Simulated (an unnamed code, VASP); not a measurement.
# One calculation of Mg3Sb2, two programs

INCAR

```
SYSTEM = Mg3Sb2
ALGO = Normal
EDIFF = 1E-6
ENCUT = 600
GGA = PE
GGA_COMPAT = .False.
ISIF = 2
ISMEAR = -1
LASPH = .True.
LCHARG = .True.
LELF = .True.
LREAL = .False.
LVHAR = .True.
LWAVE = .False.
NBANDS = 16
NELM = 120
PREC = Accurate
SIGMA = 0.05
```

Contents of KPOINTS:

```
k-points
0
Gamma
  7 7 4
  0 0 0
```

POSCAR

```
Mg3Sb2
1.0
    4.5820000000      0.0000000000      0.0000000000
   -2.2910000000      3.9681284001      0.0000000000
    0.0000000000      0.0000000000      7.2440000000
Sb Mg
2 3
Direct
    0.6666666667      0.3333333333      0.7650000000
    0.3333333333      0.6666666667      0.2350000000
    0.0000000000      0.0000000000      0.0000000000
    0.6666666667      0.3333333333      0.3700000000
    0.3333333333      0.6666666667      0.6300000000
```

input.yaml

```yaml
crystal:
  lattice:
    - [4.582, 0.0, 0.0]
    - [-2.291, 3.9681284001, 0.0]
    - [0.0, 0.0, 7.244]
  atoms:
    - { symbol: Sb, position: [0.6666666667, 0.3333333333, 0.765] }
    - { symbol: Sb, position: [0.3333333333, 0.6666666667, 0.235] }
    - { symbol: Mg, position: [0.0, 0.0, 0.0] }
    - { symbol: Mg, position: [0.6666666667, 0.3333333333, 0.37] }
    - { symbol: Mg, position: [0.3333333333, 0.6666666667, 0.63] }
kpoints:
  mp_grid: { grid: [7, 7, 4] }
scf:
  occupations: { method: fermi_dirac, width: 0.05 }
hamiltonian:
  xc: pbe
  pseudopotentials: { kind: all_electron, lapw: { basis_error: 0.001 } }
output:
  forces: true
  stress: true
  eigenvalues: true
  populations: true
```

Alike in both runs: task single point; functional PBE; k mesh 7 × 7 × 4; occupations fermi-dirac, width 0.05 eV; no spin polarisation.

```csv
,VASP,unnamed code
version,VASP 6.6.1,unnamed code
potentials or method,"VASP PAW PBE potentials, release 64 (Sb, Mg), cutoff 600 eV","all-electron LAPW, scalar-relativistic"
```

```csv
,VASP,unnamed code,unnamed code less VASP
gap on the k mesh at the Fermi level (eV),0.34,0.36,+0.015
least direct gap on the mesh (eV),1.17,1.17,+0.001
pressure (GPa),1.0,0.9,-0.05
"traceless stress, the component that is largest in VASP (GPa)",0.47,0.46,-0.008
rms of the force components (eV/Å),0.190,0.183,-0.0065
```

Atom by atom the forces differ by 0.007 eV/Å (rms over components). The unnamed code ran all-electron here, and VASP with PAW potentials.

Spin-orbit coupling is off throughout.

Run times:

- unnamed code: 8.2 s of wall time on 4 threads of an Intel Xeon Platinum 8259CL (Skylake/Cascade Lake), started by `dft run input.yaml --threads 4 --pin off --max-ram 12288MiB --backend cpu --events-out ev --progress --plain --runs-dir out`.

Each time is that of a single run on a host shared with other jobs, which can slow it. A time includes anything else that the run computed. The unnamed code was a development build. These times show the scale of the cost.
